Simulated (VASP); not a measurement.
A run of VASP 6.6.1 is set up as follows.

File INCAR:

```
ALGO = Normal
EDIFF = 1E-6
ENCUT = 500
GGA_COMPAT = F
ISIF = 2
ISMEAR = 0
LASPH = T
LCHARG = F
LREAL = F
LWAVE = F
NBANDS = 16
NELM = 120
PREC = Accurate
SIGMA = 0.01
```

Contents of KPOINTS:

```
k-points
0
Gamma
  4 4 4
```

The input POSCAR:

```
InP
1.0
    0.0000000000      2.9305000000      2.9305000000
    2.9305000000      0.0000000000      2.9305000000
    2.9305000000      2.9305000000      0.0000000000
In P
1 1
Direct
    0.0000000000      0.0000000000      0.0000000000
    0.7500000000      0.7500000000      0.7500000000
```

Potentials or basis: VASP PAW LDA potentials, release 64 (In_d, P).

Command:

```console
$ cat potpaw_LDA.64/In_d/POTCAR potpaw_LDA.64/P/POTCAR > POTCAR
$ mpirun -np 1 vasp_std > vasp.out
```

Problem. Estimate the pressure.

Solution. -1.0 GPa.

Problem. What does it give for the band gap on the k mesh?

Solution. 0.49 eV.

Caveat: the k points lie up to 0.46 Å⁻¹ apart; semilocal functionals underestimate gaps, and a narrow one can read as zero; spin-orbit coupling is left out, which moves the levels of the heavy elements. LDA gaps usually lie below the measured ones, often by a third to a half.

Time and hardware: the LDA single point behind this (2 atoms in its input) took 8.4 s (wall time) on one MPI rank of Intel Xeon 6975P-C (Granite Rapids). The host was shared with other jobs, which can slow a run.
